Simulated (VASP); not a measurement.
# Cr (Im-3m) in VASP: relaxation of cell and atoms with PBE+D3(BJ)

Aim: the relaxation of cell and atoms of Cr with PBE+D3(BJ).

Everything below comes from runs of VASP 6.6.1. Logs are shortened: lines on timing, memory, paths and dates and some standing lists are left out, and cuts for length are marked.

### 1 The cell of the first run

The structure is cubic, space group Im-3m (No. 229). The conventional cell has a = 2.800 Å, b = 2.800 Å, c = 2.800 Å, α = 90.00°, β = 90.00°, γ = 90.00°. Within 3.2 Å of Cr (site symmetry m-3m) lie 14 Cr at 2.42 to 2.80 Å.

### 2 Relaxation of cell and atoms, PBE+D3(BJ)

Input file INCAR:

```
ALGO = Normal
EDIFF = 1E-7
EDIFFG = -0.002
ENCUT = 500
GGA = PE
GGA_COMPAT = F
IBRION = 2
ISIF = 3
ISMEAR = 0
IVDW = 12
LASPH = T
LCHARG = F
LREAL = F
LWAVE = F
NELM = 120
NELMIN = 4
NSW = 100
PREC = Accurate
SIGMA = 0.1
```

Input file KPOINTS:

```
k-points
0
Gamma
  20 20 20
```

Input file POSCAR:

```
Cr
1.0
   -1.4000000000      1.4000000000      1.4000000000
    1.4000000000     -1.4000000000      1.4000000000
    1.4000000000      1.4000000000     -1.4000000000
Cr
1
Direct
    0.0000000000      0.0000000000      0.0000000000
```

Potentials or basis: VASP PAW PBE potentials, release 64 (Cr_pv).

On the command line:

```console
> cat potpaw_PBE.64/Cr_pv/POTCAR > POTCAR
> mpirun -np 1 vasp_std > vasp.out
```

OUTCAR:

```text
EDIFF = 1E-7
   EDIFFG = -0.002
   ENCUT = 500
   GGA = PE
   IBRION = 2
   ISIF = 3
   ISMEAR = 0
   IVDW = 12
   LASPH = T
   LREAL = F
   NELM = 120
   NELMIN = 4
   NSW = 100
   PREC = Accurate
 IVDW          = 12

 ion  position               nearest neighbor table
   1  0.000  0.000  0.000-

  LATTYP: Found a body centered cubic cell.
 ALAT       =     2.8000000000

  Lattice vectors:

 A1 = (  -1.4000000000,   1.4000000000,   1.4000000000)
 A2 = (   1.4000000000,  -1.4000000000,   1.4000000000)
 A3 = (   1.4000000000,   1.4000000000,  -1.4000000000)

Analysis of symmetry for initial positions (statically):
=====================================================================
 Subroutine PRICEL returns:
 Original cell was already a primitive cell.

 Routine SETGRP: Setting up the symmetry group for a
 body centered cubic supercell.

 Subroutine GETGRP returns: Found 48 space group operations
 (whereof 48 operations were pure point group operations)
 out of a pool of 48 trial point group operations.

The static configuration has the point symmetry O_h .

Analysis of symmetry for dynamics (positions and initial velocities):
=====================================================================
 Subroutine PRICEL returns:
 Original cell was already a primitive cell.

 Routine SETGRP: Setting up the symmetry group for a
 body centered cubic supercell.

 Subroutine GETGRP returns: Found 48 space group operations
 (whereof 48 operations were pure point group operations)
 out of a pool of 48 trial point group operations.

The dynamic configuration has the point symmetry O_h .

 Subroutine INISYM returns: Found 48 space group operations
 (whereof 48 operations are pure point group operations),
 and found     1 'primitive' translations

----------------------------------------------------------------------------------------

                                     Primitive cell

  volume of cell :      10.9760

  direct lattice vectors                    reciprocal lattice vectors
    -1.400000000  1.400000000  1.400000000     0.000000000  0.357142857  0.357142857
     1.400000000 -1.400000000  1.400000000     0.357142857  0.000000000  0.357142857
     1.400000000  1.400000000 -1.400000000     0.357142857  0.357142857  0.000000000

  length of vectors
     2.424871131  2.424871131  2.424871131     0.505076272  0.505076272  0.505076272

  position of ions in fractional coordinates (direct lattice)
     0.000000000  0.000000000  0.000000000

  ion indices of the primitive-cell ions
   primitive index   ion index
                 1           1

----------------------------------------------------------------------------------------

 KPOINTS: k-points

Automatic generation of k-mesh.
 Grid dimensions read from file:
 generate k-points for:   20   20   20

 Generating k-lattice:

  Cartesian coordinates                     Fractional coordinates (reciprocal lattice)
     0.000000000  0.017857143  0.017857143     0.050000000  0.000000000  0.000000000
     0.017857143  0.000000000  0.017857143     0.000000000  0.050000000  0.000000000
     0.017857143  0.017857143  0.000000000     0.000000000  0.000000000  0.050000000

  Length of vectors
     0.025253814  0.025253814  0.025253814

  Shift w.r.t. Gamma in fractional coordinates (k-lattice)
     0.000000000  0.000000000  0.000000000

 Subroutine IBZKPT returns following result:
 ===========================================

 Found    256 irreducible k-points:

 Following reciprocal coordinates:
            Coordinates               Weight
  0.000000  0.000000  0.000000      1.000000
  0.050000  0.000000  0.000000     12.000000
  0.100000  0.000000  0.000000     12.000000
  0.150000  0.000000  0.000000     12.000000
  0.200000  0.000000  0.000000     12.000000
  0.250000  0.000000  0.000000     12.000000
[... 16 lines left out ...]
  0.200000  0.100000 -0.000000     48.000000
  0.250000  0.100000  0.000000     48.000000
 [... further k-points ...]
   k-points           NKPTS =    256   k-points in BZ     NKDIM =    256   number of bands    NBANDS=     10
   number of dos      NEDOS =    301   number of ions     NIONS =      1
   total plane-waves  NPLWV =   5832
   dimension x,y,z NGX =    18 NGY =   18 NGZ =   18
   dimension x,y,z NGXF=    36 NGYF=   36 NGZF=   36
   ions per type =               1
   NGX,Y,Z   is equivalent  to a cutoff of  12.34, 12.34, 12.34 a.u.
   NGXF,Y,Z  is equivalent  to a cutoff of  24.68, 24.68, 24.68 a.u.
 SYSTEM =  unknown system
   PREC   = accura    normal or accurate (medium, high low for compatibility)
   ISTART =      0    job   : 0-new  1-cont  2-samecut
   ICHARG =      2    charge: 1-file 2-atom 10-const
   ISPIN  =      1    spin polarized calculation?
   LNONCOLLINEAR =      F non collinear calculations
   LSORBIT =      F    spin-orbit coupling
   LASPH  =      T    aspherical Exc in radial PAW
   ENCUT  =  500.0 eV  36.75 Ry    6.06 a.u.   4.42  4.42  4.42*2*pi/ulx,y,z
   NELM   =    120;   NELMIN=  4; NELMDL= -5     # of ELM steps
   EDIFF  = 0.1E-06   stopping-criterion for ELM
   LREAL  =      F    real-space projection
   EDIFFG = -.2E-02   stopping-criterion for IOM
   NSW    =    100    number of steps for IOM
   IBRION =      2    ionic relax: 0-MD 1-quasi-New 2-CG
   NFREE  =      1    steps in history (QN), initial steepest desc. (CG)
   ISIF   =      3    stress and relaxation
   ISYM   =      2    0-nonsym 1-usesym 2-fastsym
   POTIM  = 0.5000    time-step for ionic-motion
   TEBEG  =    0.0;   TEEND  =   0.0 temperature during run
   PSTRESS=    0.0 pullay stress
   NELECT =      12.0000    total number of electrons
   NUPDOWN=      -1.0000    fix difference up-down
   EMIN   =  10.00;   EMAX   =-10.00  energy-range for DOS
   EFERMI =   0.00;   METHOD = LEGACY
   ISMEAR =     0;   SIGMA  =   0.10  broadening in eV -4-tet -1-fermi 0-gaus
   EFERMI_NEDOS =   21; number of points for ismear=-14 and -15
   IALGO  =     38    algorithm
   IMIX   =      4    mixing-type and parameters
     AMIX     =   0.40;   BMIX     =  1.00
     AMIX_MAG =   1.60;   BMIX_MAG =  1.00
  volume/ion in A,a.u.               =      10.98        74.07
  Fermi-wavevector in a.u.,A,eV,Ry     =   1.686503  3.187029 38.698964  2.844294
  Thomas-Fermi vector in A             =   2.769157
   LORBIT       =      0    0 simple, 1 ext, 2 COOP (PROOUT), +10 PAW based schemes
   GGA     = PE    functional components
   LHFCALC =     F    Hartree Fock is set to
   AEXX    =    0.0000 exact exchange contribution
   IVDW    =    12    specifies the selected vdW correction
   LEPSILON=     F    determine dielectric tensor
   LRPA    =     F    only Hartree local field effects (RPA)
 conjugate gradient relaxation of ions
 non-spin polarized calculation
 Gauss-broadening in eV      SIGMA  =   0.10
  energy-cutoff  :      500.00
  volume of cell :       10.98
 maximum number of plane-waves:       321
 NGX is ok and might be reduce to    18

--------------------------------------- Ionic step        1  -------------------------------------------

 number of electron      12.0000013 magnetization

 Free energy of the ion-electron system (eV)
  ---------------------------------------------------
  ext. energy  EPLUGINS =         0.00000000
  ---------------------------------------------------
  free energy    TOTEN  =        -9.49519233 eV

  energy without entropy =       -9.49196880  energy(sigma->0) =       -9.49358056

------------------------ aborting loop because EDIFF is reached ----------------------------------------

 Edisp (eV)   -0.52209

 E8    (eV) :    -0.2324

  FORCE on cell =-STRESS in cart. coord.  units (eV):
  Direction    XX          YY          ZZ          XY          YZ          ZX
  --------------------------------------------------------------------------------------
  -------------------------------------------------------------------------------------
  Total       0.41391     0.41391     0.41391     0.00000     0.00000     0.00000
  in kB      60.41816    60.41816    60.41816     0.00000     0.00000     0.00000
  external pressure =       60.42 kB  Pullay stress =        0.00 kB
[... 94 lines left out ...]
  FREE ENERGIE OF THE ION-ELECTRON SYSTEM (eV)
  ---------------------------------------------------
  free  energy   TOTEN  =       -10.0214821014 eV

  energy  without entropy=      -10.0181866039  energy(sigma->0) =      -10.01983435

[... ionic steps 4 to 12 ...]

--------------------------------------- Ionic step       13  -------------------------------------------

 number of electron      12.0000011 magnetization

------------------------ aborting loop because EDIFF is reached ----------------------------------------

 Edisp (eV)   -0.51115

 E8    (eV) :    -0.2274
[... 67 lines left out ...]
  energy  without entropy=      -10.0181887361  energy(sigma->0) =      -10.01983574

--------------------------------------- Ionic step       15  -------------------------------------------

 number of electron      12.0000011 magnetization

 Free energy of the ion-electron system (eV)
  ---------------------------------------------------
  ext. energy  EPLUGINS =         0.00000000
  ---------------------------------------------------
  free energy    TOTEN  =        -9.51036581 eV

  energy without entropy =       -9.50707163  energy(sigma->0) =       -9.50871872

 E-fermi :  11.4349     XC(G=0): -13.8523

 val. band max:       11.4300100118   @ k =  -0.1500   0.2000   0.1000
 cond. band min:      11.4517237638   @ k =   0.1500   0.0500   0.0000
 fundamental gap:      0.0217137519
 Fermi energy:        11.4348975059

 k-point     1 :       0.0000    0.0000    0.0000
  band No.  band energies     occupation
      1     -31.2683      2.00000
      2     -31.2683      2.00000
      3     -31.2683      2.00000
      4       3.4495      2.00000
      5      10.4644      2.00000
      6      10.4644      2.00000
      7      10.4644      2.00000
      8      12.6007      0.00000
      9      12.6007      0.00000
     10      18.5433      0.00000
[... 287 lines left out ...]
 k-point    24 :       0.2500    0.1000    0.0000
  band No.  band energies     occupation
      1     -31.9492      2.00000
      2     -31.4867      2.00000
      3     -31.3067      2.00000
      4       6.6756      2.00000
      5       9.3693      2.00000
      6       9.9320      2.00000
      7      12.2096      0.00000
      8      12.8962      0.00000
      9      13.2516      0.00000
     10      18.5422      0.00000

 [... further k-points ...]

------------------------ aborting loop because EDIFF is reached ----------------------------------------

 Edisp (eV)   -0.51112

 E8    (eV) :    -0.2274

  FORCE on cell =-STRESS in cart. coord.  units (eV):
  Direction    XX          YY          ZZ          XY          YZ          ZX
  --------------------------------------------------------------------------------------
  -------------------------------------------------------------------------------------
  Total       0.00174     0.00174     0.00174    -0.00000    -0.00000     0.00000
  in kB       0.24831     0.24831     0.24831    -0.00000    -0.00000     0.00000
  external pressure =        0.25 kB  Pullay stress =        0.00 kB
[... 16 lines left out ...]
  FREE ENERGIE OF THE ION-ELECTRON SYSTEM (eV)
  ---------------------------------------------------
  free  energy   TOTEN  =       -10.0214827958 eV

  energy  without entropy=      -10.0181886173  energy(sigma->0) =      -10.01983571

 reached required accuracy - stopping structural energy minimisation
```

It took 2.2 min on 1 thread of Intel Xeon (Emerald Rapids), shared host; peak memory 0.16 GiB.

Results:

```
Free energy                           : -10.0215 eV
Relaxed volume                        : 11.20 Å³/atom
Relaxed cell                          : a = 2.441 Å, b = 2.441 Å, c = 2.441 Å, α = 109.47°, β = 109.47°, γ = 109.47°
Space group after relaxing (to 0.1 Å) : Im-3m (No. 229)
Energy gained by relaxing             : 4.2 meV/atom
Ionic steps                           : 15
Pressure after relaxing               : 0.0 GPa
Band gap on the k mesh                : zero (bands 6 and 7 overlap by 3.50 eV)
Dispersion energy per atom            : -0.511 eV
```

The path:
```csv
step,energy change (eV),largest force (eV/Å),pressure (GPa),volume (Å³)
1,0.0000,0.0000,6.04,10.98
2,0.0102,0.0000,-10.07,11.65
3,-0.0042,0.0000,-0.07,11.21
4,-0.0042,0.0000,0.05,11.20
5,-0.0042,0.0000,0.05,11.20
6,-0.0042,0.0000,0.05,11.20
7,-0.0042,0.0000,0.05,11.20
8,-0.0042,0.0000,0.05,11.20
9,-0.0042,0.0000,0.05,11.20
10,-0.0042,0.0000,0.04,11.20
11,-0.0042,0.0000,0.04,11.20
12,-0.0042,0.0000,0.04,11.20
13,-0.0042,0.0000,0.04,11.20
14,-0.0042,0.0000,0.04,11.20
15,-0.0042,0.0000,0.02,11.20
```

Final structure:
```
Cr
1.0
    -1.40959    1.40959    1.40959
     1.40959   -1.40959    1.40959
     1.40959    1.40959   -1.40959
Cr
1
Direct
  0.00000 0.00000 0.00000
```

Levels at points of the mesh, in eV from the Fermi level:
| k point | band 4 | band 5 | band 6 | band 7 | band 8 | band 9 |
| --- | --- | --- | --- | --- | --- | --- |
| (0.00, 0.00, 0.00) | -7.99 | -0.97 | -0.97 | -0.97 | 1.17 | 1.17 |
| (0.50, 0.00, 0.00) | -4.61 | -2.58 | 1.17 | 1.18 | 1.53 | 2.94 |
| (0.50, 0.50, 0.50) | -4.52 | -4.52 | 2.53 | 2.53 | 2.53 | 7.11 |

Caveat: the run has no spin polarisation.

The gap in the log of VASP goes by the Fermi energy; the results here count the filled bands.